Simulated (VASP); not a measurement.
Ag3Os: single point with PBE

Ag3Os:

```
Ag Os
1.0
     1.39861   -2.42346   -0.00069
    -4.19754   -2.42434   -0.00759
    -0.01240   -0.01018   -9.79752
Ag Os
6 2
Direct
  0.49999 0.50033 0.99979
  0.00017 0.99849 0.00017
  0.00052 0.66945 0.25794
  0.50044 0.16844 0.25204
  0.99953 0.66667 0.74191
  0.49935 0.16563 0.74816
  0.49977 0.48923 0.49997
  0.00023 0.00842 0.50003
```

```
Program             : VASP 6.6.1
Task                : single point
Functional          : PBE
Potentials or basis : VASP PAW PBE potentials, release 64 (Ag, Os)
Cutoff              : 520 eV
k mesh              : 8 × 4 × 2
Occupations         : gaussian, width 0.2 eV
Spin                : no spin polarisation
```

The pressure is -0.3 GPa. The largest force is 0.029 eV/Å and the band gap on the k mesh is zero (bands 41 and 42 overlap by 1.72 eV).

Forces on the atoms (eV/Å):
```
Ag   0.008  0.003 -0.003
Ag   0.000  0.002 -0.001
Ag   0.003  0.005  0.008
Ag  -0.003 -0.001 -0.003
Ag  -0.005 -0.002 -0.010
Ag  -0.004 -0.006  0.011
Os   0.026  0.013 -0.001
Os  -0.024 -0.013 -0.002
```

Stress tensor (GPa, compression positive):
```
-0.32  0.01 -0.05
 0.01 -0.37 -0.04
-0.05 -0.04 -0.18
```

Levels at points of the mesh, in eV from the Fermi level:
```tsv
k point	band 38	band 39	band 40	band 41	band 42	band 43	band 44	band 45
(0.00, 0.00, 0.00)	-1.61	-1.25	-0.80	0.08	0.72	0.81	1.04	1.10
(0.50, 0.00, 0.00)	-0.84	-0.84	-0.80	0.77	0.81	1.62	1.69	3.51
(0.00, 0.50, 0.00)	-2.27	-1.46	-1.24	-0.94	-0.66	-0.33	0.35	0.49
(0.50, 0.50, 0.00)	0.10	1.01	1.01	1.06	1.07	1.11	1.14	2.58
(0.00, 0.00, 0.50)	-1.67	-1.61	-1.21	0.06	0.33	0.81	0.83	1.01
(0.50, 0.00, 0.50)	-0.95	-0.82	-0.79	0.30	0.39	2.56	2.62	3.82
(0.00, 0.50, 0.50)	-2.32	-1.91	-1.82	-0.32	0.34	0.47	0.49	0.51
(0.50, 0.50, 0.50)	0.08	0.36	0.39	0.96	0.98	1.74	1.77	2.58
```

Wall time 4.8 min on 1 thread of AMD EPYC 9R14 (Zen 4) (shared host), peak memory 0.33 GiB.

Caveat: spin-orbit coupling is left out, which moves the levels of the heavy elements.
